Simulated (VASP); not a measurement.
# K2S (Fm-3m) in VASP: notebook, part 2 of 2

VASP 6.6.1.

### Step 3. Single point, PBE

This run uses another cell than the first one, of 36.00 Å³/atom.

Input file INCAR:

```
PREC     = Accurate       # precision mode
ENCUT    = 500            # plane-wave cutoff, eV
EDIFF    = 1E-6           # SCF threshold, eV
ISMEAR   = -1             # smearing method
SIGMA    = 0.05           # smearing width, eV
LREAL    = False          # projectors in reciprocal space
LASPH    = True           # aspherical terms in the spheres
NELM     = 120            # most SCF steps
ALGO     = Normal         # electronic algorithm
ISIF     = 2              # what is computed and relaxed
LWAVE    = False          # write WAVECAR
LCHARG   = False          # write CHGCAR
GGA      = PE             # functional
NBANDS   = 19             # bands
GGA_COMPAT= False
```

Input file KPOINTS:

```
Automatic mesh
0
Gamma
  6 6 6
```

Input file POSCAR:

```
K2S
1.0
    0.0000000000      3.7796430067      3.7796430067
    3.7796430067      0.0000000000      3.7796430067
    3.7796430067      3.7796430067      0.0000000000
K S
2 1
Direct
    0.2500000000      0.2500000000      0.2500000000
    0.7500000000      0.7500000000      0.7500000000
    0.0000000000      0.0000000000      0.0000000000
```

Potentials or basis: VASP PAW PBE potentials, release 64 (K_sv, S).

The run is started by

```console
$ cat potpaw_PBE.64/K_sv/POTCAR potpaw_PBE.64/S/POTCAR > POTCAR
$ mpirun -np 1 vasp_std > vasp.out
```

OUTCAR:

```text
PREC = Accurate
   ENCUT = 500
   EDIFF = 1E-6
   ISMEAR = -1
   LREAL = False
   LASPH = True
   NELM = 120
   ISIF = 2
   GGA = PE

 ion  position               nearest neighbor table
   1  0.250  0.250  0.250-   3 3.27   3 3.27   3 3.27   3 3.27   2 3.78   2 3.78   2 3.78   2 3.78
                             2 3.78   2 3.78
   2  0.750  0.750  0.750-   3 3.27   3 3.27   3 3.27   3 3.27   1 3.78   1 3.78   1 3.78   1 3.78
                             1 3.78   1 3.78
   3  0.000  0.000  0.000-   2 3.27   2 3.27   2 3.27   1 3.27   1 3.27   1 3.27   2 3.27   1 3.27

  LATTYP: Found a face centered cubic cell.
 ALAT       =     7.5592860134

  Lattice vectors:

 A1 = (   0.0000000000,   3.7796430067,   3.7796430067)
 A2 = (   3.7796430067,   0.0000000000,   3.7796430067)
 A3 = (   3.7796430067,   3.7796430067,   0.0000000000)

Analysis of symmetry for initial positions (statically):
=====================================================================
 Subroutine PRICEL returns:
 Original cell was already a primitive cell.

 Routine SETGRP: Setting up the symmetry group for a
 face centered cubic supercell.

[... 155 lines left out ...]

  energy without entropy =       -9.41366128  energy(sigma->0) =       -9.41366128

 E-fermi :   0.6440     XC(G=0):  -7.1137

 val. band max:       -0.5439918301   @ k =   0.5000   0.5000   0.0000
 cond. band min:       1.6807002851   @ k =   0.0000   0.0000   0.0000
 fundamental gap:      2.2246921152
 Fermi energy:         0.6440183235

 k-point     1 :       0.0000    0.0000    0.0000
  band No.  band energies     occupation
      1     -29.8870      2.00000
      2     -29.8229      2.00000
      3     -13.4619      2.00000
      4     -13.4619      2.00000
      5     -13.4619      2.00000
      6     -13.2623      2.00000
[... 329 lines left out ...]
      6     -13.3038      2.00000
[... 11 lines left out ...]
     18       6.7803      0.00000
     19       6.9167      0.00000

------------------------ aborting loop because EDIFF is reached ----------------------------------------

  FORCE on cell =-STRESS in cart. coord.  units (eV):
  Direction    XX          YY          ZZ          XY          YZ          ZX
  --------------------------------------------------------------------------------------
  -------------------------------------------------------------------------------------
  Total       -0.4229289     -0.4229289     -0.4229289     -0.0000000     -0.0000000      0.0000000
  in kB       -6.2747378     -6.2747378     -6.2747378     -0.0000000     -0.0000000      0.0000000
  external PRESSURE =      -6.2747378 kB  Pullay stress =       0.0000000 kB

 VOLUME and BASIS-vectors are now :
 -----------------------------------------------------------------------------
  energy-cutoff  :      500.00
  volume of cell :      107.99
      direct lattice vectors                 reciprocal lattice vectors
     0.000000000  3.779643007  3.779643007    -0.132287626  0.132287626  0.132287626
     3.779643007  0.000000000  3.779643007     0.132287626 -0.132287626  0.132287626
     3.779643007  3.779643007  0.000000000     0.132287626  0.132287626 -0.132287626

 POSITION                                       TOTAL-FORCE (eV/Angst)
 -----------------------------------------------------------------------------------
      1.88982      1.88982      1.88982         0.000000      0.000000     -0.000000
      5.66946      5.66946      5.66946        -0.000000     -0.000000      0.000000
      0.00000      0.00000      0.00000        -0.000000      0.000000     -0.000000
 -----------------------------------------------------------------------------------
    total drift:                               -0.000000     -0.000000      0.000000

  FREE ENERGIE OF THE ION-ELECTRON SYSTEM (eV)
  ---------------------------------------------------
  free  energy   TOTEN  =        -9.4136612825 eV

  energy  without entropy=       -9.4136612824  energy(sigma->0) =       -9.41366128
```

OSZICAR:

```text
N       E                     dE             d eps       ncg     rms          rms(c)
DAV:   1     0.146166567535E+03    0.14617E+03   -0.10590E+04   608   0.104E+03
DAV:   2     0.137768777077E+01   -0.14479E+03   -0.14006E+03   682   0.294E+02
DAV:   3    -0.105780135164E+02   -0.11956E+02   -0.11917E+02  1069   0.642E+01
DAV:   4    -0.108702693402E+02   -0.29226E+00   -0.29209E+00   880   0.959E+00
DAV:   5    -0.108831400355E+02   -0.12871E-01   -0.12870E-01   938   0.134E+00    0.499E+00
DAV:   6    -0.947974719951E+01    0.14034E+01   -0.38615E+00   839   0.721E+00    0.442E+00
DAV:   7    -0.939659703597E+01    0.83150E-01   -0.94737E-01   805   0.305E+00    0.328E+00
DAV:   8    -0.942369101612E+01   -0.27094E-01   -0.27565E-01   693   0.192E+00    0.103E+00
DAV:   9    -0.940743762279E+01    0.16253E-01   -0.91580E-02   702   0.819E-01    0.604E-01
DAV:  10    -0.941407803027E+01   -0.66404E-02   -0.11548E-02   665   0.388E-01    0.170E-01
DAV:  11    -0.941332326590E+01    0.75476E-03   -0.64129E-03   730   0.231E-01    0.109E-01
DAV:  12    -0.941370438849E+01   -0.38112E-03   -0.28237E-03   671   0.147E-01    0.115E-01
DAV:  13    -0.941365705786E+01    0.47331E-04   -0.11106E-03   698   0.958E-02    0.224E-02
DAV:  14    -0.941366081843E+01   -0.37606E-05   -0.30976E-05   652   0.244E-02    0.952E-03
DAV:  15    -0.941366128251E+01   -0.46408E-06   -0.46788E-06   624   0.704E-03
   1 F= -.94136613E+01 E0= -.94136613E+01  d E =-.854282E-10
```

stdout:

```text
POSCAR found type information on POSCAR K S
 POSCAR found :  2 types and       3 ions
 scaLAPACK will be used
 LDA part: xc-table for (Slater+PW92), standard interpolation
 POSCAR, INCAR and KPOINTS ok, starting setup
 FFT: planning ... GRIDC
 FFT: planning ... GRID_SOFT
 FFT: planning ... GRID
 WAVECAR not read
 entering main loop
```

It took 50 s on 1 thread of Intel Xeon 8259CL, shared host; peak memory 0.24 GiB.

Results:

```
Free energy            : -9.4137 eV
Pressure               : -0.6 GPa
Band gap on the k mesh : 2.22 eV (least direct gap 2.37 eV)
```

Levels at points of the mesh, in eV from the valence-band top:
```csv
k point,band 8,band 9,band 10,band 11,band 12,band 13,band 14,band 15,band 16,band 17
"(0.00, 0.00, 0.00)",-12.72,-9.57,-0.14,-0.14,-0.14,2.22,5.44,5.44,7.26,7.26
"(0.50, 0.00, 0.00)",-12.82,-9.41,-0.58,-0.04,-0.04,4.59,4.74,5.72,5.72,7.48
"(0.50, 0.50, 0.00)",-12.66,-9.38,-0.68,0.00,0.00,3.49,5.17,6.28,6.53,7.38
```

A k mesh can miss the band edges.
